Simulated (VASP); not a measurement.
Write the native input for VASP 6.6.1 that does the following.

```yaml
Task: single point
Functional: PBE
Potentials_or_basis: VASP PAW PBE potentials, release 64 (Mn_pv, S)
Cutoff: 500 eV
k_mesh: 6 × 6 × 4
Occupations: gaussian, width 0.1 eV
Spin: collinear spin, antiferromagnetic start
Starting_moments: "[5.0, -5.0, 0.0, 0.0] μB"
Dipole_correction: no
Further_INCAR_settings: ALGO = Normal; EDIFF = 1e-06; NBANDS = 31
```

The structure of MnS lies in POSCAR:

```
MnS
1.0
    0.0000000000      2.6045000000     -2.6045000000
    0.0000000000      2.6045000000      2.6045000000
    5.2090000000      0.0000000000      0.0000000000
Mn S
2 2
Direct
    0.0000000000      0.0000000000      0.0000000000
    0.5000000000      0.5000000000      0.5000000000
    0.0000000000      1.0000000000      0.5000000000
    0.5000000000      1.5000000000      1.0000000000
```

These files were run (other wordings do the same):

INCAR

```
PREC = Accurate
ENCUT = 500
EDIFF = 1E-6
ISMEAR = 0
SIGMA = 0.1
LREAL = F
LASPH = T
NELM = 200
ALGO = Normal
ISIF = 2
LWAVE = F
LCHARG = T
ISPIN = 2
MAGMOM = 5 -5 0 0
LORBIT = 11
LMAXMIX = 4
GGA = PE
LELF = T
LVHAR = T
NBANDS = 31
GGA_COMPAT = F
```

KPOINTS

```
Automatic mesh
0
Gamma
  6 6 4
```

Potentials or basis: VASP PAW PBE potentials, release 64 (Mn_pv, S).

Command:

```sh
$ cat potpaw_PBE.64/Mn_pv/POTCAR potpaw_PBE.64/S/POTCAR > POTCAR
$ mpirun -np 1 vasp_std > vasp.out
```

Results of the run:

| Property | Result |
| --- | --- |
| Pressure | -3.2 GPa |
| Band gap on the k mesh | zero (filled and empty bands overlap) |
| Net moment | 0.00 μB per cell |
| Site moments | Mn +4.24, -4.24; S -0.04, +0.04 μB |
| Valence electrons inside the program's atomic spheres | Mn 11.30; S 3.73 |

Caveat: the cell stands under tension; the antiferromagnetic order is the one typed at the start, and another may lie lower; semilocal functionals often make such compounds metallic where correlation or magnetic order opens a gap, which also shifts bond lengths.

Run time: 70 s on 1 thread of Intel Xeon 8481C, on a shared host, peak memory 0.25 GiB.
